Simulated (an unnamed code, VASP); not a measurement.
**SiO2 in VASP and in the unnamed code**

```
CELL_PARAMETERS angstrom
4.15515 0.00000 0.00000
0.00000 4.15515 0.00000
0.00000 0.00000 2.53360
ATOMIC_POSITIONS crystal
Si 0.50000 0.50000 0.50000
Si 0.00000 0.00000 0.00000
O 0.69443 0.69443 0.00000
O 0.19443 0.80557 0.50000
O 0.30557 0.30557 0.00000
O 0.80557 0.19443 0.50000
```

Alike in both runs: task single point; functional LDA; k mesh 6 × 6 × 8; occupations gaussian, width 0.05 eV; no spin polarisation.

|  | VASP | unnamed code |
| --- | --- | --- |
| version | VASP 6.6.1 | unnamed code |
| potentials or method | VASP PAW LDA potentials, release 64 (Si, O_h) | scalar-relativistic, plane waves, PAW |
| plane-wave cutoff (eV) | 1340 | 520 |
| valence electrons in the cell | 32 | 32 |

The unnamed code gave:

| Quantity | Value |
| --- | --- |
| gap on the k mesh at the Fermi level (eV) | 6.88 |
| least direct gap on the mesh (eV) | 6.88 |
| pressure (GPa) | 21.4 |
| traceless stress, the component that is largest in VASP (GPa) | 21.22 |
| rms of the force components (eV/Å) | 0.075 |

What did VASP give for the same quantities?

gap on the k mesh at the Fermi level (eV): 6.90; least direct gap on the mesh (eV): 6.90; pressure (GPa): 22.1; traceless stress, the component that is largest in VASP (GPa): 21.59; rms of the force components (eV/Å): 0.090.

The unnamed code warns that its potentials were made for another functional, while VASP's fit it. LDA's correlation is that of Perdew and Zunger in VASP and of Perdew and Wang (1992) in the unnamed code. Atom by atom the forces differ by 0.015 eV/Å (rms over components).

Cost of the runs:

|  | VASP | unnamed code |
| --- | --- | --- |
| wall time | not given | 4 s |
| run on | 1 core | 2 threads |
| processor | Intel Xeon Platinum 8259CL (Skylake/Cascade Lake) | Arm Neoverse N1 |
| launch command | `mpirun -np 1 vasp_std > vasp.out` | `dft run input.yaml --threads 2 --pin off --max-ram 4096MiB --backend cpu --events-out ev --progress --plain --runs-dir out` |

Each run was timed once on a host shared with other jobs, which can slow it. A run may also have computed things that aren't shown. The unnamed code was a development build. These times show the scale of the cost.
